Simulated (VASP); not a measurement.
# RbNa2 (Fm-3m) in VASP: a series of runs

RbNa2 is run at these levels: PBE; tasks: single point, relaxation of cell and atoms.

Program: VASP 6.6.1. These are calculated values, not measurements. Logs are shortened: lines on timing, memory, paths and dates and some standing lists are left out, and cuts for length are marked.

**1. The cell of the first run**

Symmetry: Fm-3m, No. 225, cubic system. The conventional cell has a = 6.852 Å, b = 6.852 Å, c = 6.852 Å, α = 90.00°, β = 90.00°, γ = 90.00°. Within 3.9 Å of Rb (site symmetry m-3m) lie 8 Na at 2.97 Å. Na (site symmetry -43m) has 4 Rb at 2.97 Å and 6 Na at 3.43 Å within 3.9 Å.

The cell was generated, and may not be a known phase.

**2. Single point, PBE**

The input, INCAR:

```
SYSTEM = RbNa2
ALGO     = Normal         ! electronic algorithm
EDIFF    = 1E-6           ! SCF threshold, eV
ENCUT    = 500            ! plane-wave cutoff, eV
GGA      = PE             ! functional
GGA_COMPAT= .FALSE.      
ISIF     = 2              ! what is computed and relaxed
ISMEAR   = 0              ! smearing method
LASPH    = .TRUE.         ! aspherical terms in the spheres
LCHARG   = .FALSE.        ! write CHGCAR
LREAL    = .FALSE.        ! projectors in reciprocal space
LWAVE    = .FALSE.        ! write WAVECAR
NBANDS   = 18             ! bands
NELM     = 120            ! most SCF steps
PREC     = Accurate       ! precision mode
SIGMA    = 0.1            ! smearing width, eV
```

The input, KPOINTS:

```
k-points
0
G
  4 4 4
  0 0 0
```

The input, POSCAR:

```
RbNa2
1.0
    0.0000000000      3.4260417800      3.4260417800
    3.4260417800      0.0000000000      3.4260417800
    3.4260417800      3.4260417800      0.0000000000
Rb Na
1 2
Direct
    0.5000000000      0.5000000000      0.5000000000
    0.7500000000      0.7500000000      0.7500000000
    0.2500000000      0.2500000000      0.2500000000
```

Potentials or basis: VASP PAW PBE potentials, release 64 (Rb_sv, Na_pv).

Run with:

```sh
> cat potpaw_PBE.64/Rb_sv/POTCAR potpaw_PBE.64/Na_pv/POTCAR > POTCAR
> mpirun -np 1 vasp_std > vasp.out
```

OUTCAR:

```text
SYSTEM = RbNa2
   EDIFF = 1E-6
   ENCUT = 500
   GGA = PE
   ISIF = 2
   ISMEAR = 0
   LASPH = .TRUE.
   LREAL = .FALSE.
   NELM = 120
   PREC = Accurate

 ion  position               nearest neighbor table
   1  0.500  0.500  0.500-   3 2.97   3 2.97   3 2.97   2 2.97   3 2.97   2 2.97   2 2.97   2 2.97

   2  0.750  0.750  0.750-   1 2.97   1 2.97   1 2.97   1 2.97
   3  0.250  0.250  0.250-   1 2.97   1 2.97   1 2.97   1 2.97

  LATTYP: Found a face centered cubic cell.
 ALAT       =     6.8520835600

  Lattice vectors:

 A1 = (   0.0000000000,   3.4260417800,   3.4260417800)
 A2 = (   3.4260417800,   0.0000000000,   3.4260417800)
 A3 = (   3.4260417800,   3.4260417800,   0.0000000000)

Analysis of symmetry for initial positions (statically):
=====================================================================
 Subroutine PRICEL returns:
 Original cell was already a primitive cell.

 Routine SETGRP: Setting up the symmetry group for a
 face centered cubic supercell.

 Subroutine GETGRP returns: Found 48 space group operations
 (whereof 48 operations were pure point group operations)
 out of a pool of 48 trial point group operations.

The static configuration has the point symmetry O_h .

Analysis of symmetry for dynamics (positions and initial velocities):
=====================================================================
 Subroutine PRICEL returns:
 Original cell was already a primitive cell.

 Routine SETGRP: Setting up the symmetry group for a
 face centered cubic supercell.

 Subroutine GETGRP returns: Found 48 space group operations
 (whereof 48 operations were pure point group operations)
 out of a pool of 48 trial point group operations.

The dynamic configuration has the point symmetry O_h .

 Subroutine INISYM returns: Found 48 space group operations
 (whereof 48 operations are pure point group operations),
 and found     1 'primitive' translations

----------------------------------------------------------------------------------------

                                     Primitive cell

  volume of cell :      80.4281

  direct lattice vectors                    reciprocal lattice vectors
     0.000000000  3.426041780  3.426041780    -0.145941011  0.145941011  0.145941011
     3.426041780  0.000000000  3.426041780     0.145941011 -0.145941011  0.145941011
     3.426041780  3.426041780  0.000000000     0.145941011  0.145941011 -0.145941011

  length of vectors
     4.845154751  4.845154751  4.845154751     0.252777245  0.252777245  0.252777245

  position of ions in fractional coordinates (direct lattice)
     0.500000000  0.500000000  0.500000000
     0.750000000  0.750000000  0.750000000
     0.250000000  0.250000000  0.250000000

  ion indices of the primitive-cell ions
   primitive index   ion index
                 1           1
                 2           2
                 3           3

----------------------------------------------------------------------------------------

 KPOINTS: k-points

Automatic generation of k-mesh.
 Grid dimensions read from file:
 generate k-points for:    4    4    4

 Generating k-lattice:

  Cartesian coordinates                     Fractional coordinates (reciprocal lattice)
    -0.036485253  0.036485253  0.036485253     0.250000000  0.000000000  0.000000000
     0.036485253 -0.036485253  0.036485253     0.000000000  0.250000000  0.000000000
     0.036485253  0.036485253 -0.036485253     0.000000000  0.000000000  0.250000000

  Length of vectors
     0.063194311  0.063194311  0.063194311

  Shift w.r.t. Gamma in fractional coordinates (k-lattice)
     0.000000000  0.000000000  0.000000000

 Subroutine IBZKPT returns following result:
 ===========================================

 Found      8 irreducible k-points:

 Following reciprocal coordinates:
            Coordinates               Weight
  0.000000  0.000000  0.000000      1.000000
  0.250000  0.000000  0.000000      8.000000
  0.500000  0.000000  0.000000      4.000000
  0.250000  0.250000  0.000000      6.000000
  0.500000  0.250000  0.000000     24.000000
 -0.250000  0.250000  0.000000     12.000000
  0.500000  0.500000  0.000000      3.000000
 -0.250000  0.500000  0.250000      6.000000
   k-points           NKPTS =      8   k-points in BZ     NKDIM =      8   number of bands    NBANDS=     18
   number of dos      NEDOS =    301   number of ions     NIONS =      3
   total plane-waves  NPLWV =  46656
   dimension x,y,z NGX =    36 NGY =   36 NGZ =   36
   dimension x,y,z NGXF=    72 NGYF=   72 NGZF=   72
   ions per type =               1   2
   NGX,Y,Z   is equivalent  to a cutoff of  12.35, 12.35, 12.35 a.u.
   NGXF,Y,Z  is equivalent  to a cutoff of  24.70, 24.70, 24.70 a.u.
 SYSTEM =  RbNa2
   PREC   = accura    normal or accurate (medium, high low for compatibility)
   ISTART =      0    job   : 0-new  1-cont  2-samecut
   ICHARG =      2    charge: 1-file 2-atom 10-const
   ISPIN  =      1    spin polarized calculation?
   LNONCOLLINEAR =      F non collinear calculations
   LSORBIT =      F    spin-orbit coupling
   LASPH  =      T    aspherical Exc in radial PAW
   ENCUT  =  500.0 eV  36.75 Ry    6.06 a.u.   8.83  8.83  8.83*2*pi/ulx,y,z
   NELM   =    120;   NELMIN=  2; NELMDL= -5     # of ELM steps
   EDIFF  = 0.1E-05   stopping-criterion for ELM
   LREAL  =      F    real-space projection
   EDIFFG = 0.1E-04   stopping-criterion for IOM
   NSW    =      0    number of steps for IOM
   IBRION =     -1    ionic relax: 0-MD 1-quasi-New 2-CG
   NFREE  =      0    steps in history (QN), initial steepest desc. (CG)
   ISIF   =      2    stress and relaxation
   ISYM   =      2    0-nonsym 1-usesym 2-fastsym
   POTIM  = 0.5000    time-step for ionic-motion
   TEBEG  =    0.0;   TEEND  =   0.0 temperature during run
   PSTRESS=    0.0 pullay stress
   NELECT =      23.0000    total number of electrons
   NUPDOWN=      -1.0000    fix difference up-down
   EMIN   =  10.00;   EMAX   =-10.00  energy-range for DOS
   EFERMI =   0.00;   METHOD = LEGACY
   ISMEAR =     0;   SIGMA  =   0.10  broadening in eV -4-tet -1-fermi 0-gaus
   EFERMI_NEDOS =   21; number of points for ismear=-14 and -15
   IALGO  =     38    algorithm
   IMIX   =      4    mixing-type and parameters
     AMIX     =   0.40;   BMIX     =  1.00
     AMIX_MAG =   1.60;   BMIX_MAG =  1.00
  volume/ion in A,a.u.               =      26.81       180.92
  Fermi-wavevector in a.u.,A,eV,Ry     =   1.078569  2.038201 15.827822  1.163312
  Thomas-Fermi vector in A             =   2.214512
   LORBIT       =      0    0 simple, 1 ext, 2 COOP (PROOUT), +10 PAW based schemes
   GGA     = PE    functional components
   LHFCALC =     F    Hartree Fock is set to
   AEXX    =    0.0000 exact exchange contribution
   IVDW    =     0    specifies the selected vdW correction
   LEPSILON=     F    determine dielectric tensor
   LRPA    =     F    only Hartree local field effects (RPA)
 non-spin polarized calculation
 Gauss-broadening in eV      SIGMA  =   0.10
  energy-cutoff  :      500.00
  volume of cell :       80.43
 maximum number of plane-waves:      2085
   NGX = 17   NGY = 17   NGZ = 17

 number of electron      22.9999987 magnetization

 Free energy of the ion-electron system (eV)
  ---------------------------------------------------
  ext. energy  EPLUGINS =         0.00000000
  ---------------------------------------------------
  free energy    TOTEN  =        -0.30050402 eV

  energy without entropy =       -0.28968088  energy(sigma->0) =       -0.29509245

 E-fermi :   3.0181     XC(G=0):  -8.1432

 val. band max:        2.6692564952   @ k =   0.5000   0.2500   0.0000
 cond. band min:       3.0422501139   @ k =   0.5000   0.5000   0.0000
 fundamental gap:      0.3729936187
 Fermi energy:         3.0180926939

 k-point     1 :       0.0000    0.0000    0.0000
  band No.  band energies     occupation
      1     -26.4410      2.00000
      2     -23.0239      2.00000
      3     -23.0239      2.00000
      4     -23.0239      2.00000
      5     -22.9864      2.00000
      6     -22.9864      2.00000
      7     -22.9864      2.00000
      8     -10.6160      2.00000
      9     -10.6160      2.00000
     10     -10.6160      2.00000
     11      -1.0081      2.00000
     12       4.6244      0.00000
     13       4.6244      0.00000
     14       4.6244      0.00000
     15       6.0574      0.00000
     16       6.0574      0.00000
     17       8.4202      0.00000
     18       8.4202      0.00000

 k-point     2 :       0.2500    0.0000    0.0000
  band No.  band energies     occupation
      1     -26.4421      2.00000
      2     -23.0194      2.00000
      3     -23.0188      2.00000
      4     -23.0188      2.00000
      5     -22.9922      2.00000
      6     -22.9922      2.00000
      7     -22.9846      2.00000
      8     -10.7074      2.00000
      9     -10.6238      2.00000
     10     -10.6238      2.00000
     11      -0.2171      2.00000
     12       3.6460      0.00000
     13       4.6807      0.00000
     14       4.6807      0.00000
     15       5.9100      0.00000
     16       5.9100      0.00000
     17       7.3454      0.00000
     18       9.6317      0.00000

 k-point     3 :       0.5000    0.0000    0.0000
  band No.  band energies     occupation
      1     -26.4432      2.00000
      2     -23.0076      2.00000
      3     -23.0074      2.00000
      4     -23.0074      2.00000
      5     -23.0046      2.00000
      6     -23.0046      2.00000
      7     -22.9902      2.00000
      8     -10.7934      2.00000
      9     -10.6316      2.00000
     10     -10.6316      2.00000
     11       1.3264      2.00000
     12       2.0330      2.00000
     13       4.3905      0.00000
     14       4.3905      0.00000
     15       7.3028      0.00000
     16       7.4075      0.00000
     17       7.4075      0.00000
     18       7.9975      0.00000

 k-point     4 :       0.2500    0.2500    0.0000
  band No.  band energies     occupation
      1     -26.4425      2.00000
      2     -23.0288      2.00000
      3     -23.0288      2.00000
      4     -23.0005      2.00000
      5     -22.9998      2.00000
      6     -22.9833      2.00000
      7     -22.9833      2.00000
      8     -10.7114      2.00000
      9     -10.6389      2.00000
     10     -10.6389      2.00000
     11       0.0330      2.00000
     12       3.8134      0.00000
     13       4.1866      0.00000
     14       4.9562      0.00000
     15       4.9562      0.00000
     16       6.7068      0.00000
     17       8.2407      0.00000
     18       8.8341      0.00000

 k-point     5 :       0.5000    0.2500    0.0000
  band No.  band energies     occupation
      1     -26.4436      2.00000
      2     -23.0269      2.00000
      3     -23.0254      2.00000
      4     -23.0087      2.00000
      5     -22.9876      2.00000
      6     -22.9872      2.00000
      7     -22.9841      2.00000
      8     -10.7649      2.00000
      9     -10.6781      2.00000
     10     -10.6466      2.00000
     11       1.4577      2.00000
     12       2.6693      2.00000
     13       3.5709      0.00000
     14       4.9188      0.00000
     15       5.4232      0.00000
     16       7.3018      0.00000
     17       7.4957      0.00000
     18       8.0880      0.00000

 k-point     6 :      -0.2500    0.2500    0.0000
  band No.  band energies     occupation
      1     -26.4432      2.00000
      2     -23.0286      2.00000
      3     -23.0099      2.00000
      4     -23.0049      2.00000
      5     -23.0020      2.00000
      6     -22.9956      2.00000
      7     -22.9805      2.00000
      8     -10.7412      2.00000
      9     -10.6843      2.00000
     10     -10.6317      2.00000
     11       0.9279      2.00000
     12       3.2796      0.00022
     13       3.3395      0.00001
     14       4.8699      0.00000
     15       5.7424      0.00000
     16       6.5605      0.00000
     17       7.6264      0.00000
     18       8.8073      0.00000

 k-point     7 :       0.5000    0.5000    0.0000
  band No.  band energies     occupation
      1     -26.4441      2.00000
      2     -23.0337      2.00000
      3     -23.0337      2.00000
      4     -23.0145      2.00000
      5     -22.9803      2.00000
      6     -22.9803      2.00000
      7     -22.9756      2.00000
      8     -10.7972      2.00000
      9     -10.6615      2.00000
     10     -10.6615      2.00000
     11       1.6232      2.00000
     12       3.0423      0.73262
     13       3.2148      0.00541
     14       5.6443      0.00000
     15       5.6443      0.00000
     16       6.2617      0.00000
     17       7.7703      0.00000
     18       7.7740      0.00000

 k-point     8 :      -0.2500    0.5000    0.2500
  band No.  band energies     occupation
      1     -26.4440      2.00000
      2     -23.0369      2.00000
      3     -23.0114      2.00000
      4     -23.0071      2.00000
      5     -23.0071      2.00000
      6     -22.9783      2.00000
      7     -22.9775      2.00000
      8     -10.7296      2.00000
      9     -10.7296      2.00000
     10     -10.6633      2.00000
     11       2.2080      2.00000
     12       3.0678      0.48194
     13       3.0678      0.48194
     14       3.6270      0.00000
     15       6.7028      0.00000
     16       6.7028      0.00000
     17       7.2144      0.00000
     18       7.7724      0.00000

------------------------ aborting loop because EDIFF is reached ----------------------------------------

  FORCE on cell =-STRESS in cart. coord.  units (eV):
  Direction    XX          YY          ZZ          XY          YZ          ZX
  --------------------------------------------------------------------------------------
  -------------------------------------------------------------------------------------
  Total        6.8637009      6.8637009      6.8637009      0.0000000      0.0000000      0.0000000
  in kB      136.7291064    136.7291064    136.7291064      0.0000000      0.0000000      0.0000000
  external PRESSURE =     136.7291064 kB  Pullay stress =       0.0000000 kB

 VOLUME and BASIS-vectors are now :
 -----------------------------------------------------------------------------
  energy-cutoff  :      500.00
  volume of cell :       80.43
      direct lattice vectors                 reciprocal lattice vectors
     0.000000000  3.426041780  3.426041780    -0.145941011  0.145941011  0.145941011
     3.426041780  0.000000000  3.426041780     0.145941011 -0.145941011  0.145941011
     3.426041780  3.426041780  0.000000000     0.145941011  0.145941011 -0.145941011

 POSITION                                       TOTAL-FORCE (eV/Angst)
 -----------------------------------------------------------------------------------
      3.42604      3.42604      3.42604        -0.000000     -0.000000     -0.000000
      5.13906      5.13906      5.13906         0.000000      0.000000     -0.000000
      1.71302      1.71302      1.71302        -0.000000     -0.000000      0.000000
 -----------------------------------------------------------------------------------
    total drift:                                0.000000      0.000000      0.000000

  FREE ENERGIE OF THE ION-ELECTRON SYSTEM (eV)
  ---------------------------------------------------
  free  energy   TOTEN  =        -0.3005040167 eV

  energy  without entropy=       -0.2896808757  energy(sigma->0) =       -0.29509245
```

Wall time 12 s (1 thread of Intel Xeon 8481C, shared host); peak memory 0.2 GiB.

What came out:

| Item | Value |
| --- | --- |
| Free energy | -0.3005 eV |
| Pressure | 13.7 GPa |
| Band gap on the k mesh | zero (an odd number of electrons rules out a gap without spin polarisation) |

Levels at points of the mesh, in eV from the Fermi level:
| k point | band 9 | band 10 | band 11 | band 12 | band 13 | band 14 |
| --- | --- | --- | --- | --- | --- | --- |
| (0.00, 0.00, 0.00) | -13.63 | -13.63 | -4.03 | 1.61 | 1.61 | 1.61 |
| (0.50, 0.00, 0.00) | -13.65 | -13.65 | -1.69 | -0.99 | 1.37 | 1.37 |
| (0.50, 0.50, 0.00) | -13.68 | -13.68 | -1.39 | 0.02 | 0.20 | 2.63 |

Caveat: the k points lie up to 0.40 Å⁻¹ apart, too coarse for converged energies and pressures of a metal.

[end of part 1 of 2]

The gap in the log of VASP goes by the Fermi energy; the results here count the filled bands.